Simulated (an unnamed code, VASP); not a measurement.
# Two plane-wave programs on B24N23

```
CELL_PARAMETERS angstrom
-3.83091 2.21178 -4.22685
3.83091 -2.21178 -4.22685
-3.83091 -6.63533 4.22685
ATOMIC_POSITIONS crystal
B 0.65684 0.32631 0.00511
B 0.16720 0.83458 0.99903
B 0.83265 0.00412 0.83386
B 0.33674 0.49980 0.83324
B 0.00134 0.66778 0.66554
B 0.50123 0.16856 0.66843
B 0.16638 0.33319 0.49929
B 0.66650 0.83343 0.49960
B 0.33238 0.99876 0.33278
B 0.83086 0.49854 0.33191
B 0.49996 0.66500 0.16648
B 0.99661 0.16670 0.16460
B 0.58372 0.91390 0.99930
B 0.08574 0.42377 0.99720
B 0.75918 0.59083 0.83055
B 0.24940 0.08464 0.83320
B 0.91727 0.25192 0.66661
B 0.41857 0.75007 0.66624
B 0.08296 0.91691 0.49841
B 0.58355 0.41725 0.49997
B 0.24814 0.58277 0.33161
B 0.75038 0.08179 0.33234
B 0.41306 0.24964 0.16673
B 0.91597 0.74598 0.16226
N 0.35301 0.02036 0.99948
N 0.01749 0.19322 0.83417
N 0.52608 0.68552 0.83472
N 0.18770 0.85423 0.66567
N 0.69027 0.35634 0.66956
N 0.35377 0.52045 0.49911
N 0.85394 0.02050 0.49935
N 0.51911 0.18558 0.33287
N 0.01765 0.68387 0.32860
N 0.68780 0.84789 0.16359
N 0.18028 0.35628 0.16359
N 0.76846 0.10287 0.00007
N 0.27198 0.60535 0.99930
N 0.93918 0.77484 0.83147
N 0.43750 0.27110 0.83421
N 0.10527 0.43827 0.66639
N 0.60422 0.93824 0.66654
N 0.27064 0.10417 0.49980
N 0.77080 0.60394 0.49967
N 0.43651 0.77047 0.33289
N 0.93608 0.26954 0.33253
N 0.59876 0.43509 0.16872
N 0.10233 0.93556 0.16482
```

Alike in both runs: task single point; functional PBE; k mesh 2 × 2 × 2; occupations gaussian, width 0.05 eV; collinear spin.

```csv
,VASP,unnamed code
version,VASP 6.6.1,unnamed code
potentials or method,"VASP PAW PBE potentials, release 64 (B, N)","scalar-relativistic, plane waves, PAW"
plane-wave cutoff (eV),520,420
valence electrons in the cell,187,187
```

|  | VASP | unnamed code | unnamed code less VASP |
| --- | --- | --- | --- |
| gap on the k mesh at the Fermi level (eV) | 0.56 | 0.56 | -0.003 |
| rms of the force components (eV/Å) | 0.007 | 0.006 | -0.0008 |
| net moment per atom (μB) | 0.02 | 0.02 | 0.000 |
| size of the moment on the site where the two differ most (μB) | 0.32 | 0.17 | -0.150 |

Site moments also hang on the region over which each program counts them. Atom by atom the forces differ by 0.003 eV/Å (rms over components). The unnamed code's warnings: moment headroom below auto, stability check not made.

The k mesh is coarse, so the values compare programs but aren't converged.

Cost of the runs:

|  | VASP | unnamed code |
| --- | --- | --- |
| wall time | not given | 13 s |
| run on | 4 cores (one MPI rank each) | 4 threads |
| processor | AMD EPYC 9755 | Arm Neoverse V1 |
| launch command | `mpirun -np 4 vasp_std > vasp.out` | `dft run input.yaml --threads 4 --pin off --max-ram 10240MiB --backend cpu --events-out ev --progress --plain --runs-dir out` |

Each time is that of a single run on a host shared with other jobs, which can slow it. A run may also have computed things that aren't shown. The unnamed code was a development build. These times show the scale of the cost.
